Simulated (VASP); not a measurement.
SnH3Au, 5 atoms in the cell. The structure is cubic, space group Pm-3m (No. 221). The conventional cell has a = 4.700 Å, b = 4.700 Å, c = 4.700 Å, α = 90.00°, β = 90.00°, γ = 90.00°. Within 4.4 Å of Au (site symmetry m-3m) lie 12 H at 3.32 Å and 8 Sn at 4.07 Å. Sn (site symmetry m-3m) has 6 H at 2.35 Å within 3.1 Å. Within 3.1 Å of H (site symmetry 4/mmm) lie 2 Sn at 2.35 Å. 

| Item | Value |
| --- | --- |
| Program | VASP 6.6.1 |
| Task | single point |
| Functional | PBEsol |
| Potentials or basis | VASP PAW PBE potentials, release 64 (Au, Sn_d, H) |
| Cutoff | 500 eV |
| k mesh | 4 × 4 × 4 |
| Occupations | gaussian, width 0.05 eV |
| Spin | no spin polarisation |
| Dipole correction | no |
| Further INCAR settings | ALGO = Normal; EDIFF = 1e-06; NBANDS = 22 |

Potentials or basis: VASP PAW PBE potentials, release 64 (Au, Sn_d, H).

Command:

```console
$ cat potpaw_PBE.64/Au/POTCAR potpaw_PBE.64/Sn_d/POTCAR potpaw_PBE.64/H/POTCAR > POTCAR
$ mpirun -np 1 vasp_std > vasp.out
```

Hardware: 1 thread of Intel(R) Xeon(R) Platinum 8259CL CPU @ 2.50GHz (Skylake/Cascade Lake), on a shared host.

Estimate the wall time of this run.

Run time: 17 s on 1 thread of Intel(R) Xeon(R) Platinum 8259CL CPU @ 2.50GHz (Skylake/Cascade Lake) (shared host), peak memory 0.21 GiB. Counts: scf iterations 12, k points 10.
